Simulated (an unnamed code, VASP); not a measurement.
# One calculation of Ge32H20CO, two programs

```
CELL_PARAMETERS angstrom
8.00162 8.00162 0.00000
-8.00162 8.00162 0.00000
0.00000 0.00000 20.91290
ATOMIC_POSITIONS crystal
Ge 0.68993 0.31520 0.34218
Ge 0.81630 0.68721 0.34307
Ge 0.05023 0.95977 0.36543
Ge 0.32196 0.19375 0.34250
Ge 0.96990 0.53366 0.38405
Ge 0.20064 0.80055 0.34701
Ge 0.47085 0.03579 0.38273
Ge 0.53893 0.47136 0.38305
Ge 0.88211 0.38685 0.30396
Ge 0.88302 0.87950 0.30258
Ge 0.13196 0.12162 0.29922
Ge 0.38970 0.38647 0.30443
Ge 0.11376 0.62005 0.30306
Ge 0.38367 0.88686 0.30405
Ge 0.61534 0.12418 0.30276
Ge 0.62577 0.61585 0.30217
Ge 0.00000 0.25107 0.23473
Ge 0.00022 0.74814 0.22956
Ge 0.25452 0.99659 0.22881
Ge 0.49891 0.25005 0.22886
Ge 0.24929 0.50057 0.23537
Ge 0.50145 0.75019 0.23554
Ge 0.74860 0.00190 0.23488
Ge 0.75185 0.49813 0.22857
Ge 0.87500 0.12500 0.16446
Ge 0.87500 0.62500 0.16446
Ge 0.12500 0.87500 0.16446
Ge 0.37500 0.12500 0.16446
Ge 0.12500 0.37500 0.16446
Ge 0.37500 0.62500 0.16446
Ge 0.62500 0.87500 0.16446
Ge 0.62500 0.37500 0.16446
H 0.95102 0.04898 0.11954
H 0.79898 0.20102 0.11954
H 0.95102 0.54898 0.11954
H 0.79898 0.70102 0.11954
H 0.20102 0.79898 0.11954
H 0.04898 0.95102 0.11954
H 0.45102 0.04898 0.11954
H 0.29898 0.20102 0.11954
H 0.20102 0.29898 0.11954
H 0.04898 0.45102 0.11954
H 0.45102 0.54898 0.11954
H 0.29898 0.70102 0.11954
H 0.70102 0.79898 0.11954
H 0.54898 0.95102 0.11954
H 0.70102 0.29898 0.11954
H 0.54898 0.45102 0.11954
H 0.10893 0.89604 0.43566
H 0.34451 0.87721 0.47077
H 0.33705 0.71963 0.47740
H 0.25487 0.81020 0.53167
O 0.18539 0.79765 0.44089
C 0.28620 0.80205 0.48214
```

Alike in both runs: task single point; functional RPBE; k mesh 1 × 1 × 1; occupations gaussian, width 0.03 eV; no spin polarisation.

|  | VASP | unnamed code |
| --- | --- | --- |
| version | VASP 6.6.1 | unnamed code |
| potentials or method | VASP PAW PBE potentials, release 64 (Ge_d, H, O, C) | scalar-relativistic, plane waves, PAW |
| plane-wave cutoff (eV) | 520 | 420 |
| valence electrons in the cell | 478 | 478 |

The unnamed code gave:

| Item | Value |
| --- | --- |
| rms of the force components (eV/Å) | 0.138 |

Q: Which values does VASP return?

A: rms of the force components (eV/Å): 0.144.

VASP's potentials were made for PBE, not for RPBE. With one functional, cell and mesh, what is left measures potentials, basis and numerics.

Run times:

- unnamed code: 2.7 s of wall time on 1 NVIDIA H100 GPU, with 4 threads of an AMD EPYC 7R13 (Zen 3).

Each time is that of a single run on a shared host, so it is rough. A run may also have computed things that aren't shown. The unnamed code was a development build.
